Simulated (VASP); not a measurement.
Input of a VASP 6.6.1 run:

The input INCAR:

```
SYSTEM = CsBr
  PREC = Accurate
  ENCUT = 500
  EDIFF = 1E-6
  ISMEAR = -1
  SIGMA = 0.1
  LREAL = .FALSE.
  LASPH = .TRUE.
  NELM = 120
  ALGO = Normal
  ISIF = 2
  LWAVE = .FALSE.
  LCHARG = .FALSE.
  GGA = PS
  NBANDS = 15
  GGA_COMPAT = .FALSE.
```

Contents of KPOINTS:

```
Automatic mesh
0
G
  6 6 6
  0 0 0
```

Contents of POSCAR:

```
CsBr
1.0
    0.0000000000      3.6758110000      3.6758110000
    3.6758110000      0.0000000000      3.6758110000
    3.6758110000      3.6758110000      0.0000000000
Cs Br
1 1
Direct
    0.0000000000      0.0000000000      0.0000000000
    0.5000000000      0.5000000000      0.5000000000
```

Potentials or basis: VASP PAW PBE potentials, release 64 (Cs_sv, Br).

Run with:

```console
$ cat potpaw_PBE.64/Cs_sv/POTCAR potpaw_PBE.64/Br/POTCAR > POTCAR
$ mpirun -np 1 vasp_std > vasp.out
```

Problem. What does it give for the pressure?

Solution. -0.7 GPa.

Problem. What does it give for the band gap on the k mesh?

Solution. 4.18 eV.

Caveat: the PAW data sets were made with another functional, which shifts forces and pressure a little; spin-orbit coupling is left out, which moves the levels of the heavy elements.

Run time: the PBEsol single point behind this (2 atoms in its input) took 24 s of wall time on one MPI rank of AMD EPYC 7R43 (Zen 3). The host was shared with other jobs.
